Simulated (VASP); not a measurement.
Crystal: SiO2.

```
CELL_PARAMETERS angstrom
4.91580 0.00000 0.00000
-2.45790 4.25721 0.00000
0.00000 0.00000 5.40910
ATOMIC_POSITIONS crystal
Si 0.53030 0.00000 0.33333
Si 0.00000 0.53030 0.66667
Si 0.46970 0.46970 0.00000
O 0.14620 0.41420 0.88100
O 0.58580 0.73200 0.21433
O 0.26800 0.85380 0.54767
O 0.41420 0.14620 0.11900
O 0.73200 0.58580 0.78567
O 0.85380 0.26800 0.45233
```

| Quantity | Value |
| --- | --- |
| Program | VASP 6.6.1 |
| Task | relaxation of the atoms |
| Functional | PBE |
| Potentials or basis | VASP PAW PBE potentials, release 64 (Si, O) |
| Cutoff | 520 eV |
| k mesh | 5 × 5 × 4 |
| Occupations | fermi-dirac, width 0.02 eV |
| Spin | no spin polarisation |

At the start: pressure 7.3 GPa; volume 12.58 Å³/atom.

Question: Where does the relaxation end?

Answer: Over 10 steps the energy falls by 6.0 meV/atom at a fixed cell; space group P3_121 (No. 152, to 0.1 Å) before and after.

The path:
```csv
step,energy change (eV),largest force (eV/Å),pressure (GPa)
1,0.0000,0.3837,7.30
2,-0.0317,0.1947,5.53
3,-0.0412,0.1085,3.87
4,-0.0458,0.1073,3.56
5,-0.0508,0.1860,2.72
6,-0.0524,0.1143,2.59
7,-0.0530,0.0549,2.45
8,-0.0532,0.0506,2.45
9,-0.0538,0.0378,2.45
10,-0.0544,0.0126,2.45
```

Final structure:
```
Si O
1.0
     4.91580    0.00000    0.00000
    -2.45790    4.25721    0.00000
     0.00000    0.00000    5.40910
Si O
3 6
Direct
  0.53455 0.00000 0.33333
  0.00000 0.53455 0.66667
  0.46545 0.46545 0.00000
  0.13573 0.40996 0.88701
  0.59004 0.72577 0.22034
  0.27423 0.86427 0.55367
  0.40996 0.13573 0.11299
  0.72577 0.59004 0.77966
  0.86427 0.27423 0.44633
```

The PBE relaxation behind this (9 atoms in its input) took 9.9 min on one MPI rank of Intel Xeon 8259CL. Launch command: `mpirun -np 1 vasp_std > vasp.out`. The host was shared, so the time is rough.
